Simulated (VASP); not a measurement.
A run of VASP 6.6.1 is set up as follows.

The input INCAR:

```
SYSTEM = CdH
PREC = Accurate
ENCUT = 500
EDIFF = 1E-6
ISMEAR = 0
SIGMA = 0.1
LREAL = .FALSE.
LASPH = .TRUE.
NELM = 120
ALGO = Normal
ISIF = 2
LWAVE = .FALSE.
LCHARG = .FALSE.
GGA = PE
NBANDS = 21
GGA_COMPAT = .FALSE.
```

File KPOINTS:

```
regular mesh
0
G
  12 12 8
  0 0 0
```

The input POSCAR:

```
CdH
1.0
    3.6404467985      0.0000000000      0.0000000000
   -1.8202233993      3.1527194086      0.0000000000
    0.0000000000      0.0000000000      4.7118478824
Cd H
2 2
Direct
    0.3333333333      0.6666666667      0.2500000000
    0.6666666667      0.3333333333      0.7500000000
    0.0000000000      0.0000000000      0.5000000000
    1.0000000000      0.0000000000      0.0000000000
```

Potentials or basis: VASP PAW PBE potentials, release 64 (Cd, H).

The run is started by

```bash
$ cat potpaw_PBE.64/Cd/POTCAR potpaw_PBE.64/H/POTCAR > POTCAR
$ mpirun -np 1 vasp_std > vasp.out
```

Question: What does it give for the pressure?

Answer: 0.2 GPa.

Question: What does it give for the band gap on the k mesh?

Answer: Zero (bands 13 and 14 overlap by 5.54 eV).

The PBE single point behind this (4 atoms in its input) needed 62 s of wall time on one MPI rank of Intel Xeon 8481C. The host was shared with other jobs.
